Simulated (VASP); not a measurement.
# GaAs in VASP: relaxation of the atoms with PBEsol

Aim: the relaxation of the atoms of GaAs with PBEsol.

Everything below comes from runs of VASP 6.6.1. Logs are shortened: lines on timing, memory, paths and dates and some standing lists are left out, and cuts for length are marked.

## (1) The cell of the first run

The cell holds a slab with vacuum, 8 atoms: a = 4.001 Å, b = 4.001 Å, c = 25.617 Å, α = 90.00°, β = 90.00°, γ = 120.00°.

## (2) Relaxation of the atoms, PBEsol

Contents of INCAR:

```
PREC     = Accurate       # precision mode
ENCUT    = 450            # plane-wave cutoff, eV
EDIFF    = 1E-7           # SCF threshold, eV
ISMEAR   = 0              # smearing method
SIGMA    = 0.05           # smearing width, eV
LREAL    = False          # projectors in reciprocal space
LASPH    = True           # aspherical terms in the spheres
NELM     = 120            # most SCF steps
ALGO     = Normal         # electronic algorithm
ISIF     = 2              # what is computed and relaxed
LWAVE    = False          # write WAVECAR
LCHARG   = False          # write CHGCAR
LDIPOL   = True         
IDIPOL   = 3            
DIPOL    = 0.5 0.5 0.500
GGA      = PS             # functional
IBRION   = 2              # ionic algorithm
NSW      = 80             # ionic steps
EDIFFG   = -0.02          # ionic threshold
GGA_COMPAT= False        
NELMIN   = 4            
NELMDL   = -8
```

Contents of KPOINTS:

```
regular mesh
0
Gamma
  9 9 1
```

Contents of POSCAR:

```
GaAs
1.0
    4.0010046537      0.0000000000      0.0000000000
   -2.0005023269      3.4649716708      0.0000000000
    0.0000000000      0.0000000000     25.6171215152
As Ga
4 4
Direct
    0.0000000000      0.0000000000      0.2927729408
    0.3333333333      0.6666666667      0.4202972849
    0.6666666667      0.3333333333      0.5478216291
    0.0000000000      0.0000000000      0.6753459732
    0.3333333333      0.6666666667      0.3246540268
    0.6666666667      0.3333333333      0.4521783709
    0.0000000000      0.0000000000      0.5797027151
    0.3333333333      0.6666666667      0.7072270592
```

Potentials or basis: VASP PAW PBE potentials, release 64 (As, Ga_d).

Run with:

```console
cat potpaw_PBE.64/As/POTCAR potpaw_PBE.64/Ga_d/POTCAR > POTCAR
mpirun -np 1 vasp_std > vasp.out
```

OUTCAR:

```text
PREC = Accurate
   ENCUT = 450
   EDIFF = 1E-7
   ISMEAR = 0
   LREAL = False
   LASPH = True
   NELM = 120
   ISIF = 2
   GGA = PS
   IBRION = 2
   NSW = 80
   EDIFFG = -0.02
   NELMIN = 4
   NELMDL = -8

 ion  position               nearest neighbor table
   1  0.000  0.000  0.293-   5 2.45   5 2.45   5 2.45
   2  0.333  0.667  0.420-   6 2.45   6 2.45   5 2.45   6 2.45
   3  0.667  0.333  0.548-   7 2.45   7 2.45   7 2.45   6 2.45
   4  0.000  0.000  0.675-   8 2.45   8 2.45   8 2.45   7 2.45
   5  0.333  0.667  0.325-   1 2.45   1 2.45   1 2.45   2 2.45
   6  0.667  0.333  0.452-   2 2.45   2 2.45   2 2.45   3 2.45
   7  0.000  0.000  0.580-   3 2.45   3 2.45   3 2.45   4 2.45
   8  0.333  0.667  0.707-   4 2.45   4 2.45   4 2.45

  LATTYP: Found a hexagonal cell.
 ALAT       =     4.0010046537
 C/A-ratio  =     6.4026722617

  Lattice vectors:

 A1 = (   4.0010046537,   0.0000000000,   0.0000000000)
 A2 = (  -2.0005023269,   3.4649716708,   0.0000000000)
 A3 = (   0.0000000000,   0.0000000000,  25.6171215152)

Analysis of symmetry for initial positions (statically):
=====================================================================
 Subroutine PRICEL returns:
 Original cell was already a primitive cell.

 Routine SETGRP: Setting up the symmetry group for a
 hexagonal supercell.

 Subroutine GETGRP returns: Found  6 space group operations
 (whereof  6 operations were pure point group operations)
 out of a pool of 24 trial point group operations.

The static configuration has the point symmetry C_3v.

Analysis of symmetry for dynamics (positions and initial velocities):
=====================================================================
 Subroutine PRICEL returns:
 Original cell was already a primitive cell.

 Routine SETGRP: Setting up the symmetry group for a
 hexagonal supercell.

 Subroutine GETGRP returns: Found  6 space group operations
 (whereof  6 operations were pure point group operations)
 out of a pool of 24 trial point group operations.

The dynamic configuration has the point symmetry C_3v.

 Subroutine INISYM returns: Found  6 space group operations
 (whereof  6 operations are pure point group operations),
 and found     1 'primitive' translations

----------------------------------------------------------------------------------------

                                     Primitive cell

  volume of cell :     355.1396

  direct lattice vectors                    reciprocal lattice vectors
     4.001004654  0.000000000  0.000000000     0.249937225  0.144301324  0.000000000
    -2.000502327  3.464971671  0.000000000     0.000000000  0.288602648  0.000000000
     0.000000000  0.000000000 25.617121515     0.000000000  0.000000000  0.039036392

  length of vectors
     4.001004654  4.001004654 25.617121515     0.288602648  0.288602648  0.039036392

  position of ions in fractional coordinates (direct lattice)
     0.000000000  0.000000000  0.292772941
     0.333333333  0.666666667  0.420297285
     0.666666667  0.333333333  0.547821629
     0.000000000  0.000000000  0.675345973
     0.333333333  0.666666667  0.324654027
     0.666666667  0.333333333  0.452178371
     0.000000000  0.000000000  0.579702715
     0.333333333  0.666666667  0.707227059

  ion indices of the primitive-cell ions
   primitive index   ion index
                 1           1
                 2           2
                 3           3
                 4           4
                 5           5
                 6           6
                 7           7
                 8           8

----------------------------------------------------------------------------------------

 KPOINTS: regular mesh

Automatic generation of k-mesh.
 Grid dimensions read from file:
 generate k-points for:    9    9    1

 Generating k-lattice:

  Cartesian coordinates                     Fractional coordinates (reciprocal lattice)
     0.027770803  0.016033480  0.000000000     0.111111111  0.000000000  0.000000000
     0.000000000  0.032066961  0.000000000     0.000000000  0.111111111  0.000000000
     0.000000000  0.000000000  0.039036392     0.000000000  0.000000000  1.000000000

  Length of vectors
     0.032066961  0.032066961  0.039036392

  Shift w.r.t. Gamma in fractional coordinates (k-lattice)
     0.000000000  0.000000000  0.000000000

 Subroutine IBZKPT returns following result:
 ===========================================

 Found     12 irreducible k-points:

 Following reciprocal coordinates:
            Coordinates               Weight
  0.000000  0.000000  0.000000      1.000000
  0.111111  0.000000  0.000000      6.000000
  0.222222  0.000000  0.000000      6.000000
  0.333333 -0.000000  0.000000      6.000000
  0.444444  0.000000  0.000000      6.000000
  0.111111  0.111111  0.000000      6.000000
  0.222222  0.111111  0.000000     12.000000
  0.333333  0.111111  0.000000     12.000000
  0.444444  0.111111  0.000000      6.000000
  0.222222  0.222222  0.000000      6.000000
  0.333333  0.222222  0.000000     12.000000
  0.333333  0.333333  0.000000      2.000000
   k-points           NKPTS =     12   k-points in BZ     NKDIM =     12   number of bands    NBANDS=     43
   number of dos      NEDOS =    301   number of ions     NIONS =      8
   total plane-waves  NPLWV = 141120
   dimension x,y,z NGX =    28 NGY =   28 NGZ =  180
   dimension x,y,z NGXF=    56 NGYF=   56 NGZF=  360
   ions per type =               4   4
   NGX,Y,Z   is equivalent  to a cutoff of  11.63, 11.63, 11.68 a.u.
   NGXF,Y,Z  is equivalent  to a cutoff of  23.27, 23.27, 23.36 a.u.
 SYSTEM =  unknown system
   PREC   = accura    normal or accurate (medium, high low for compatibility)
   ISTART =      0    job   : 0-new  1-cont  2-samecut
   ICHARG =      2    charge: 1-file 2-atom 10-const
   ISPIN  =      1    spin polarized calculation?
   LNONCOLLINEAR =      F non collinear calculations
   LSORBIT =      F    spin-orbit coupling
   LASPH  =      T    aspherical Exc in radial PAW
   ENCUT  =  450.0 eV  33.07 Ry    5.75 a.u.   6.92  6.92 44.31*2*pi/ulx,y,z
   NELM   =    120;   NELMIN=  4; NELMDL= -8     # of ELM steps
   EDIFF  = 0.1E-06   stopping-criterion for ELM
   LREAL  =      F    real-space projection
   EDIFFG = -.2E-01   stopping-criterion for IOM
   NSW    =     80    number of steps for IOM
   IBRION =      2    ionic relax: 0-MD 1-quasi-New 2-CG
   NFREE  =      1    steps in history (QN), initial steepest desc. (CG)
   ISIF   =      2    stress and relaxation
   ISYM   =      2    0-nonsym 1-usesym 2-fastsym
   POTIM  = 0.5000    time-step for ionic-motion
   TEBEG  =    0.0;   TEEND  =   0.0 temperature during run
   PSTRESS=    0.0 pullay stress
   NELECT =      72.0000    total number of electrons
   NUPDOWN=      -1.0000    fix difference up-down
   EMIN   =  10.00;   EMAX   =-10.00  energy-range for DOS
   EFERMI =   0.00;   METHOD = LEGACY
   ISMEAR =     0;   SIGMA  =   0.05  broadening in eV -4-tet -1-fermi 0-gaus
   EFERMI_NEDOS =   21; number of points for ismear=-14 and -15
   IALGO  =     38    algorithm
   IMIX   =      4    mixing-type and parameters
     AMIX     =   0.40;   BMIX     =  1.00
     AMIX_MAG =   1.60;   BMIX_MAG =  1.00
  volume/ion in A,a.u.               =      44.39       299.58
  Fermi-wavevector in a.u.,A,eV,Ry     =   0.961729  1.817404 12.584333  0.924922
  Thomas-Fermi vector in A             =   2.091126
   LORBIT       =      0    0 simple, 1 ext, 2 COOP (PROOUT), +10 PAW based schemes
   GGA     = PS    functional components
   LHFCALC =     F    Hartree Fock is set to
   AEXX    =    0.0000 exact exchange contribution
   IVDW    =     0    specifies the selected vdW correction
   LEPSILON=     F    determine dielectric tensor
   LRPA    =     F    only Hartree local field effects (RPA)
 conjugate gradient relaxation of ions
 non-spin polarized calculation
 Gauss-broadening in eV      SIGMA  =   0.05
  energy-cutoff  :      450.00
  volume of cell :      355.14
 maximum number of plane-waves:      7731
 NGX is ok and might be reduce to    28

--------------------------------------- Ionic step        1  -------------------------------------------

 number of electron      72.0000002 magnetization

 Free energy of the ion-electron system (eV)
  ---------------------------------------------------
  ext. energy  EPLUGINS =         0.00000000
  ---------------------------------------------------
  free energy    TOTEN  =       -34.15332302 eV

  energy without entropy =      -34.14479780  energy(sigma->0) =      -34.14906041

------------------------ aborting loop because EDIFF is reached ----------------------------------------

  FORCE on cell =-STRESS in cart. coord.  units (eV):
  Direction    XX          YY          ZZ          XY          YZ          ZX
  --------------------------------------------------------------------------------------
  -------------------------------------------------------------------------------------
  Total       -0.7976972     -0.7976972      2.3964308      0.0000000      0.0000000     -0.0000000
  in kB       -3.5987328     -3.5987328     10.8112622      0.0000000      0.0000000     -0.0000000
  external PRESSURE =       1.2045989 kB  Pullay stress =       0.0000000 kB
[... 107 lines left out ...]
  FREE ENERGIE OF THE ION-ELECTRON SYSTEM (eV)
  ---------------------------------------------------
  free  energy   TOTEN  =       -34.1987291608 eV

  energy  without entropy=      -34.1903020222  energy(sigma->0) =      -34.19451559

[... ionic steps 4 to 8 ...]

--------------------------------------- Ionic step        9  -------------------------------------------

 number of electron      72.0000003 magnetization

------------------------ aborting loop because EDIFF is reached ----------------------------------------
[... 79 lines left out ...]
--------------------------------------- Ionic step       11  -------------------------------------------

 number of electron      72.0000005 magnetization

 dipolmoment           0.000000      0.000000     -0.172787 electrons x Angstroem

 Free energy of the ion-electron system (eV)
  ---------------------------------------------------
  ext. energy  EPLUGINS =         0.00000000
  ---------------------------------------------------
  free energy    TOTEN  =       -34.21008266 eV

  energy without entropy =      -34.20215954  energy(sigma->0) =      -34.20612110

 E-fermi :  -0.3182     XC(G=0):  -5.5509

 val. band max:       -0.3197955599   @ k =   0.3333   0.3333   0.0000
 cond. band min:      -0.3118616469   @ k =   0.4444   0.0000   0.0000
 fundamental gap:      0.0079339130
 Fermi energy:        -0.3182467725

 k-point     1 :       0.0000    0.0000    0.0000
  band No.  band energies     occupation
      1     -15.9276      2.00000
      2     -15.8632      2.00000
      3     -15.8632      2.00000
      4     -15.8031      2.00000
      5     -15.8031      2.00000
      6     -15.6504      2.00000
[... 541 lines left out ...]
     42       4.3682      0.00000
     43       4.4730      0.00000

------------------------ aborting loop because EDIFF is reached ----------------------------------------

 vacuum level on the upper side and lower side of the slab       (xc-potential included)        -1.221         0.993

  FORCE on cell =-STRESS in cart. coord.  units (eV):
  Direction    XX          YY          ZZ          XY          YZ          ZX
  --------------------------------------------------------------------------------------
  -------------------------------------------------------------------------------------
  Total       -0.5694327     -0.5694327     -0.0771437      0.0000000     -0.0000000      0.0000000
  in kB       -2.5689397     -2.5689397     -0.3480260      0.0000000     -0.0000000      0.0000000
  external PRESSURE =      -1.8286351 kB  Pullay stress =       0.0000000 kB
[... 23 lines left out ...]
  FREE ENERGIE OF THE ION-ELECTRON SYSTEM (eV)
  ---------------------------------------------------
  free  energy   TOTEN  =       -34.2100826589 eV

  energy  without entropy=      -34.2021595404  energy(sigma->0) =      -34.20612110

 reached required accuracy - stopping structural energy minimisation

 vacuum level on the upper side and lower side of the slab         3.198         5.460
```

It took 30 min on 1 thread of AMD EPYC 9755, shared host; peak memory 0.42 GiB.

Results:

| Property | Result |
| --- | --- |
| Free energy | -34.2101 eV |
| Energy gained by relaxing | 7.1 meV/atom |
| Ionic steps | 11 |
| Largest force after relaxing | 0.017 eV/Å |
| Band gap on the k mesh | zero (bands 36 and 37 overlap by 0.38 eV) |

Forces in eV/Å, atoms in the order of the input:
```
As   0.000  0.000 -0.004
As   0.000  0.000  0.004
As   0.000  0.000 -0.007
As   0.000  0.000 -0.017
Ga   0.000  0.000  0.001
Ga   0.000  0.000 -0.001
Ga   0.000  0.000  0.009
Ga   0.000  0.000  0.015
```

Step by step:
```
step  energy change (eV)  largest force (eV/Å)  pressure (GPa)
   1              0.0000                0.6253            0.12
   2             -0.0385                0.2876            0.12
   3             -0.0454                0.1735            0.13
   4             -0.0479                0.1406            0.11
   5             -0.0501                0.1015            0.06
   6             -0.0519                0.0746            0.03
   7             -0.0536                0.0840           -0.05
   8             -0.0553                0.0398           -0.09
   9             -0.0557                0.0520           -0.12
  10             -0.0563                0.0338           -0.14
  11             -0.0568                0.0171           -0.18
```

Final structure:
```cif
data_structure
_symmetry_space_group_name_H-M 'P 1'
_symmetry_Int_Tables_number 1
_cell_length_a 4.0010
_cell_length_b 4.0010
_cell_length_c 25.6171
_cell_angle_alpha 90.000
_cell_angle_beta 90.000
_cell_angle_gamma 120.000
_cell_volume 355.14
loop_
_atom_site_label
_atom_site_type_symbol
_atom_site_fract_x
_atom_site_fract_y
_atom_site_fract_z
_atom_site_occupancy
As1 As 0.00000 0.00000 0.28895 1
As2 As 0.33333 0.66667 0.42076 1
As3 As 0.66667 0.33333 0.54957 1
As4 As 0.00000 0.00000 0.67962 1
Ga1 Ga 0.33333 0.66667 0.32175 1
Ga2 Ga 0.66667 0.33333 0.45113 1
Ga3 Ga 0.00000 0.00000 0.57996 1
Ga4 Ga 0.33333 0.66667 0.70825 1
```

Caveat: the PAW data sets were made with another functional, which shifts forces and pressure a little.
